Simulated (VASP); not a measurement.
V: single point with PBE

The system is V.

```xyz
2
Lattice="0.0000 1.9398 1.9398 1.9398 0.0000 1.9398 1.9398 1.9398 0.0000" Properties=species:S:1:pos:R:3 pbc="T T T"
V    -0.4850   -0.4850   -0.4850
V     0.4850    0.4850    0.4850
```

This isn't the form of V at room conditions, which is bcc.

| Property | Result |
| --- | --- |
| Program | VASP 6.6.1 |
| Task | single point |
| Functional | PBE |
| Potentials or basis | VASP PAW PBE potentials, release 64 (V_sv) |
| Cutoff | 500 eV |
| k mesh | 16 × 16 × 16 |
| Occupations | fermi-dirac, width 0.08 eV |
| Spin | no spin polarisation |

```json
{"Pressure": "532.2 GPa", "Band gap on the k mesh": "zero (bands 13 and 14 overlap by 3.34 eV)"}
```

Levels at points of the mesh, in eV from the Fermi level:
| k point | band 11 | band 12 | band 13 | band 14 | band 15 | band 16 |
| --- | --- | --- | --- | --- | --- | --- |
| (0.00, 0.00, 0.00) | -6.12 | -1.89 | -1.89 | -1.89 | 3.82 | 3.82 |
| (0.50, 0.00, 0.00) | -5.48 | -3.39 | -3.39 | -2.26 | 3.63 | 5.62 |
| (0.50, 0.50, 0.00) | -3.30 | -3.30 | 0.19 | 0.19 | 5.09 | 5.09 |

It used 25 s of CPU time on 1 thread of Intel(R) Xeon(R) Processor (Emerald Rapids), on a shared host.

Caveat: atoms lie so close that the PAW spheres overlap strongly, which falsifies energies and pressures; the cell stands under pressure.
